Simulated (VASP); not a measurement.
# Cs (Fd-3m) in VASP: further runs

Cs is run at these levels: PBE; tasks: relaxation of cell and atoms, single point.

Program: VASP 6.6.1. These are calculated values, not measurements. Logs are shortened: lines on timing, memory, paths and dates and some standing lists are left out, and cuts for length are marked.

## Step 1: The cell of the first run

Symmetry: Fd-3m, No. 227, cubic system. Conventional cell: a = 6.439 Å, b = 6.439 Å, c = 6.439 Å, α = 90.00°, β = 90.00°, γ = 90.00°. Within 3.7 Å of Cs (site symmetry -43m) lie 4 Cs at 2.79 Å.

This isn't the form of Cs at room conditions, which is bcc.

## Step 2: Relaxation of cell and atoms, PBE

INCAR

```
SYSTEM = Cs
ALGO = Normal ; EDIFF = 1E-6
EDIFFG = -0.005 ; ENCUT = 600
GGA = PE ; IBRION = 2
ISIF = 3 ; ISMEAR = -1
LASPH = .True. ; LCHARG = .False.
LREAL = .False. ; LWAVE = .False.
NELM = 80 ; NSW = 100
PREC = Accurate ; SIGMA = 0.05
```

KPOINTS

```
k-points
0
Gamma
  11 11 11
  0 0 0
```

POSCAR

```
Cs
1.0
    0.0000000000      3.2195088072      3.2195088072
    3.2195088072      0.0000000000      3.2195088072
    3.2195088072      3.2195088072      0.0000000000
Cs
2
Direct
    0.0000000000      0.0000000000      0.0000000000
    0.2500000000      0.2500000000      0.2500000000
```

Potentials or basis: VASP PAW PBE potentials, release 64 (Cs_sv).

The run is started by

```
> cat potpaw_PBE.64/Cs_sv/POTCAR > POTCAR
> mpirun -np 1 vasp_std > vasp.out
```

OUTCAR:

```text
SYSTEM = Cs
   EDIFF = 1E-6
   EDIFFG = -0.005
   ENCUT = 600
   GGA = PE
   IBRION = 2
   ISIF = 3
   ISMEAR = -1
   LASPH = .True.
   LREAL = .False.
   NELM = 80
   NSW = 100
   PREC = Accurate

 ion  position               nearest neighbor table
   1  0.000  0.000  0.000-   2 2.79   2 2.79   2 2.79   2 2.79
   2  0.250  0.250  0.250-   1 2.79   1 2.79   1 2.79   1 2.79

  LATTYP: Found a face centered cubic cell.
 ALAT       =     6.4390176144

  Lattice vectors:

 A1 = (   0.0000000000,   3.2195088072,   3.2195088072)
 A2 = (   3.2195088072,   0.0000000000,   3.2195088072)
 A3 = (   3.2195088072,   3.2195088072,   0.0000000000)

Analysis of symmetry for initial positions (statically):
=====================================================================
 Subroutine PRICEL returns:
 Original cell was already a primitive cell.

 Routine SETGRP: Setting up the symmetry group for a
 face centered cubic supercell.

 Subroutine GETGRP returns: Found 48 space group operations
 (whereof 24 operations were pure point group operations)
 out of a pool of 48 trial point group operations.

The static configuration has the point symmetry T_d .
 The point group associated with its full space group is O_h .

Analysis of symmetry for dynamics (positions and initial velocities):
=====================================================================
 Subroutine PRICEL returns:
 Original cell was already a primitive cell.

 Routine SETGRP: Setting up the symmetry group for a
 face centered cubic supercell.

 Subroutine GETGRP returns: Found 48 space group operations
 (whereof 24 operations were pure point group operations)
 out of a pool of 48 trial point group operations.

The dynamic configuration has the point symmetry T_d .
 The point group associated with its full space group is O_h .

 Subroutine INISYM returns: Found 48 space group operations
 (whereof 24 operations are pure point group operations),
 and found     1 'primitive' translations

----------------------------------------------------------------------------------------

                                     Primitive cell

  volume of cell :      66.7419

  direct lattice vectors                    reciprocal lattice vectors
     0.000000000  3.219508807  3.219508807    -0.155303194  0.155303194  0.155303194
     3.219508807  0.000000000  3.219508807     0.155303194 -0.155303194  0.155303194
     3.219508807  3.219508807  0.000000000     0.155303194  0.155303194 -0.155303194

  length of vectors
     4.553073019  4.553073019  4.553073019     0.268993022  0.268993022  0.268993022

  position of ions in fractional coordinates (direct lattice)
     0.000000000  0.000000000  0.000000000
     0.250000000  0.250000000  0.250000000

  ion indices of the primitive-cell ions
   primitive index   ion index
                 1           1
                 2           2

----------------------------------------------------------------------------------------

 KPOINTS: k-points

Automatic generation of k-mesh.
 Grid dimensions read from file:
 generate k-points for:   11   11   11

 Generating k-lattice:

  Cartesian coordinates                     Fractional coordinates (reciprocal lattice)
    -0.014118472  0.014118472  0.014118472     0.090909091  0.000000000  0.000000000
     0.014118472 -0.014118472  0.014118472     0.000000000  0.090909091  0.000000000
     0.014118472  0.014118472 -0.014118472     0.000000000  0.000000000  0.090909091

  Length of vectors
     0.024453911  0.024453911  0.024453911

  Shift w.r.t. Gamma in fractional coordinates (k-lattice)
     0.000000000  0.000000000  0.000000000

 Subroutine IBZKPT returns following result:
 ===========================================

 Found     56 irreducible k-points:

 Following reciprocal coordinates:
            Coordinates               Weight
  0.000000  0.000000  0.000000      1.000000
  0.090909  0.000000  0.000000      8.000000
  0.181818  0.000000  0.000000      8.000000
  0.272727  0.000000  0.000000      8.000000
  0.363636  0.000000  0.000000      8.000000
  0.454545  0.000000  0.000000      8.000000
[... 16 lines left out ...]
 -0.272727  0.181818  0.000000     24.000000
 -0.181818  0.181818  0.000000     12.000000
 [... further k-points ...]
   k-points           NKPTS =     56   k-points in BZ     NKDIM =     56   number of bands    NBANDS=     13
   number of dos      NEDOS =    301   number of ions     NIONS =      2
   total plane-waves  NPLWV =  46656
   dimension x,y,z NGX =    36 NGY =   36 NGZ =   36
   dimension x,y,z NGXF=    72 NGYF=   72 NGZF=   72
   ions per type =               2
   NGX,Y,Z   is equivalent  to a cutoff of  13.14, 13.14, 13.14 a.u.
   NGXF,Y,Z  is equivalent  to a cutoff of  26.29, 26.29, 26.29 a.u.
 SYSTEM =  Cs
   PREC   = accura    normal or accurate (medium, high low for compatibility)
   ISTART =      0    job   : 0-new  1-cont  2-samecut
   ICHARG =      2    charge: 1-file 2-atom 10-const
   ISPIN  =      1    spin polarized calculation?
   LNONCOLLINEAR =      F non collinear calculations
   LSORBIT =      F    spin-orbit coupling
   LASPH  =      T    aspherical Exc in radial PAW
   ENCUT  =  600.0 eV  44.10 Ry    6.64 a.u.   9.09  9.09  9.09*2*pi/ulx,y,z
   NELM   =     80;   NELMIN=  2; NELMDL= -5     # of ELM steps
   EDIFF  = 0.1E-05   stopping-criterion for ELM
   LREAL  =      F    real-space projection
   EDIFFG = -.5E-02   stopping-criterion for IOM
   NSW    =    100    number of steps for IOM
   IBRION =      2    ionic relax: 0-MD 1-quasi-New 2-CG
   NFREE  =      1    steps in history (QN), initial steepest desc. (CG)
   ISIF   =      3    stress and relaxation
   ISYM   =      2    0-nonsym 1-usesym 2-fastsym
   POTIM  = 0.5000    time-step for ionic-motion
   TEBEG  =    0.0;   TEEND  =   0.0 temperature during run
   PSTRESS=    0.0 pullay stress
   NELECT =      18.0000    total number of electrons
   NUPDOWN=      -1.0000    fix difference up-down
   EMIN   =  10.00;   EMAX   =-10.00  energy-range for DOS
   EFERMI =   0.00;   METHOD = LEGACY
   ISMEAR =    -1;   SIGMA  =   0.05  broadening in eV -4-tet -1-fermi 0-gaus
   EFERMI_NEDOS =   21; number of points for ismear=-14 and -15
   IALGO  =     38    algorithm
   IMIX   =      4    mixing-type and parameters
     AMIX     =   0.40;   BMIX     =  1.00
     AMIX_MAG =   1.60;   BMIX_MAG =  1.00
  volume/ion in A,a.u.               =      33.37       225.20
  Fermi-wavevector in a.u.,A,eV,Ry     =   1.057709  1.998779 15.221485  1.118748
  Thomas-Fermi vector in A             =   2.192991
   LORBIT       =      0    0 simple, 1 ext, 2 COOP (PROOUT), +10 PAW based schemes
   GGA     = PE    functional components
   LHFCALC =     F    Hartree Fock is set to
   AEXX    =    0.0000 exact exchange contribution
   IVDW    =     0    specifies the selected vdW correction
   LEPSILON=     F    determine dielectric tensor
   LRPA    =     F    only Hartree local field effects (RPA)
 conjugate gradient relaxation of ions
 non-spin polarized calculation
  energy-cutoff  :      600.00
  volume of cell :       66.74
 maximum number of plane-waves:      2247
   NGX = 19   NGY = 19   NGZ = 19

--------------------------------------- Ionic step        1  -------------------------------------------

 number of electron      18.0000001 magnetization

 Free energy of the ion-electron system (eV)
  ---------------------------------------------------
  ext. energy  EPLUGINS =         0.00000000
  ---------------------------------------------------
  free energy    TOTEN  =         4.85489142 eV

  energy without entropy =        4.87499944  energy(sigma->0) =        4.86494543

 E-fermi :   5.1667     XC(G=0):  -9.5802

 val. band max:        5.1268769586   @ k =   0.2727   0.1818   0.0909
 cond. band min:       5.1740664586   @ k =  -0.4545   0.3636   0.0909
 fundamental gap:      0.0471895001
 Fermi energy:         5.1666955065

 k-point     1 :       0.0000    0.0000    0.0000
  band No.  band energies     occupation
      1     -20.4547      2.00000
      2     -16.4122      2.00000
      3      -7.2193      2.00000
      4      -7.2193      2.00000
      5      -7.2193      2.00000
      6      -4.1552      2.00000
      7      -4.1552      2.00000
      8      -4.1552      2.00000
      9       4.0111      2.00000
     10       6.1808      0.00000
     11       6.1808      0.00000
     12       8.6129      0.00000
[... 851 lines left out ...]
 k-point    24 :      -0.1818    0.1818    0.0000
  band No.  band energies     occupation
      1     -24.2531      2.00000
      2     -24.2179      2.00000
      3     -11.1822      2.00000
      4     -11.1677      2.00000
      5     -11.1402      2.00000
      6     -10.9688      2.00000
      7     -10.9377      2.00000
      8     -10.9238      2.00000
      9      -0.9718      2.00000
     10       0.9497      0.00000
     11       1.0656      0.00000
     12       1.1016      0.00000
     13       1.5391      0.00000

 [... further k-points ...]

[... ionic steps 4 to 25 ...]

--------------------------------------- Ionic step       26  -------------------------------------------

 number of electron      18.0000043 magnetization

------------------------ aborting loop because EDIFF is reached ----------------------------------------

  FORCE on cell =-STRESS in cart. coord.  units (eV):
  Direction    XX          YY          ZZ          XY          YZ          ZX
  --------------------------------------------------------------------------------------
  -------------------------------------------------------------------------------------
  Total        0.0397180      0.0397180      0.0397180     -0.0000000      0.0000000      0.0000000
  in kB        0.1928673      0.1928673      0.1928673     -0.0000000      0.0000000      0.0000000
  external PRESSURE =       0.1928673 kB  Pullay stress =       0.0000000 kB
[... 57 lines left out ...]
  energy  without entropy=       -1.1202996374  energy(sigma->0) =       -1.12758987

--------------------------------------- Ionic step       28  -------------------------------------------

 number of electron      18.0000052 magnetization

 Free energy of the ion-electron system (eV)
  ---------------------------------------------------
  ext. energy  EPLUGINS =         0.00000000
  ---------------------------------------------------
  free energy    TOTEN  =        -1.13497258 eV

  energy without entropy =       -1.12057505  energy(sigma->0) =       -1.12777382

 E-fermi :  -0.1980     XC(G=0):  -4.4601

 val. band max:       -0.1994386886   @ k =  -0.2727   0.4545   0.1818
 cond. band min:      -0.1872979447   @ k =  -0.4545   0.4545   0.0000
 fundamental gap:      0.0121407439
 Fermi energy:        -0.1979713488

 k-point     1 :       0.0000    0.0000    0.0000
  band No.  band energies     occupation
      1     -24.5492      2.00000
      2     -24.5249      2.00000
      3     -11.4078      2.00000
      4     -11.4078      2.00000
      5     -11.4078      2.00000
      6     -11.2807      2.00000
      7     -11.2807      2.00000
      8     -11.2807      2.00000
      9      -1.6061      2.00000
     10       1.0957      0.00000
     11       1.0957      0.00000
     12       1.1651      0.00000
[... 398 lines left out ...]
  FREE ENERGIE OF THE ION-ELECTRON SYSTEM (eV)
  ---------------------------------------------------
  free  energy   TOTEN  =        -1.1349725830 eV

  energy  without entropy=       -1.1205750539  energy(sigma->0) =       -1.12777382

 reached required accuracy - stopping structural energy minimisation
```

Wall time 7.3 min (1 thread of Intel Xeon Platinum 8488C (Sapphire Rapids), shared host); peak memory 0.22 GiB.

What came out:

```yaml
Free_energy: -1.1350 eV
Relaxed_volume: 167.12 Å³/atom
Relaxed_cell: a = 7.790 Å, b = 7.790 Å, c = 7.790 Å, α = 60.00°, β = 60.00°, γ = 60.00°
Space_group_after_relaxing_to_0.1_Å: Fd-3m (No. 227)
Energy_gained_by_relaxing: 2994.9 meV/atom
Ionic_steps: 28
Pressure_after_relaxing: 0.0 GPa
Band_gap_on_the_k_mesh: zero (bands 9 and 10 overlap by 0.01 eV)
```

The path:
| step | energy change (eV) | largest force (eV/Å) | pressure (GPa) | volume (Å³) |
| --- | --- | --- | --- | --- |
| 1 | 0.0000 | 0.0000 | 38.32 | 66.74 |
| 2 | -5.5504 | 0.0000 | 1.13 | 177.34 |
| 3 | -5.6335 | 0.0000 | 0.94 | 190.27 |
| 4 | -5.7703 | 0.0000 | 0.66 | 217.99 |
| 5 | -5.9477 | 0.0000 | 0.26 | 281.25 |
| 6 | -5.8242 | 0.0000 | -0.48 | 442.26 |
| 7 | -5.9859 | 0.0000 | 0.08 | 317.77 |
| 8 | -5.9897 | 0.0000 | -0.02 | 336.86 |
| 9 | -5.9894 | 0.0000 | 0.03 | 328.50 |
| 10 | -5.9894 | 0.0000 | 0.03 | 328.51 |
| 11 | -5.9894 | 0.0000 | 0.03 | 328.52 |
| 12 | -5.9894 | 0.0000 | 0.03 | 328.52 |
| 13 | -5.9894 | 0.0000 | 0.03 | 328.52 |
| 14 | -5.9894 | 0.0000 | 0.03 | 328.52 |
| 15 | -5.9894 | 0.0000 | 0.03 | 328.52 |
| 16 | -5.9894 | 0.0000 | 0.03 | 328.52 |
| 17 | -5.9894 | 0.0000 | 0.03 | 328.53 |
| 18 | -5.9894 | 0.0000 | 0.03 | 328.53 |
| 19 | -5.9894 | 0.0000 | 0.03 | 328.53 |
| 20 | -5.9894 | 0.0000 | 0.03 | 328.54 |
| 21 | -5.9894 | 0.0000 | 0.03 | 328.57 |
| 22 | -5.9894 | 0.0000 | 0.03 | 328.61 |
| 23 | -5.9895 | 0.0000 | 0.03 | 328.70 |
| 24 | -5.9895 | 0.0000 | 0.03 | 328.88 |
| 25 | -5.9895 | 0.0000 | 0.03 | 329.23 |
| 26 | -5.9896 | 0.0000 | 0.02 | 329.94 |
| 27 | -5.9898 | 0.0000 | 0.01 | 331.37 |
| 28 | -5.9899 | 0.0000 | 0.00 | 334.23 |

Final structure:
```cif
data_structure
_symmetry_space_group_name_H-M 'P 1'
_symmetry_Int_Tables_number 1
_cell_length_a 7.7897
_cell_length_b 7.7897
_cell_length_c 7.7897
_cell_angle_alpha 60.000
_cell_angle_beta 60.000
_cell_angle_gamma 60.000
_cell_volume 334.23
loop_
_atom_site_label
_atom_site_type_symbol
_atom_site_fract_x
_atom_site_fract_y
_atom_site_fract_z
_atom_site_occupancy
Cs1 Cs 0.00000 0.00000 0.00000 1
Cs2 Cs 0.25000 0.25000 0.25000 1
```

Caveat: the volume moved by over 15 % at a fixed basis, so the end points are rough; spin-orbit coupling is left out, which moves the levels of the heavy elements.

## Step 3: Single point, PBE (180.96 Å³/atom)

This run uses another cell than the first one, of 180.96 Å³/atom.

INCAR

```
SYSTEM = Cs
  PREC = Accurate
  ENCUT = 520
  EDIFF = 1E-6
  ISMEAR = -1
  SIGMA = 0.05
  LREAL = .False.
  LASPH = .True.
  NELM = 100
  ALGO = Normal
  ISIF = 2
  LWAVE = .False.
  LCHARG = .False.
  GGA = PE
  NBANDS = 16
```

KPOINTS

```
regular mesh
0
Gamma
  11 11 11
  0 0 0
```

POSCAR

```
Cs
1.0
    0.0000000000      5.6562390331      5.6562390331
    5.6562390331      0.0000000000      5.6562390331
    5.6562390331      5.6562390331      0.0000000000
Cs
2
Direct
    0.0000000000      0.0000000000      0.0000000000
    0.2500000000      0.2500000000      0.2500000000
```

Potentials or basis: VASP PAW PBE potentials, release 64 (Cs_sv).

The run is started by

```
> cat potpaw_PBE.64/Cs_sv/POTCAR > POTCAR
> mpirun -np 1 vasp_std > vasp.out
```

Wall time 4.1 min (1 thread of Intel Xeon Platinum 8488C (Sapphire Rapids), shared host); peak memory 0.65 GiB.

It converged, with:

| Quantity | Value |
| --- | --- |
| Free energy | -1.2031 eV |
| Pressure | 0.0 GPa |

Levels at points of the mesh, in eV from the Fermi level:
```csv
k point,band 7,band 8,band 9,band 10,band 11,band 12
"(0.00, 0.00, 0.00)",-11.09,-11.09,-1.33,1.33,1.33,1.35
```

Caveat: spin-orbit coupling is left out, which moves the levels of the heavy elements.
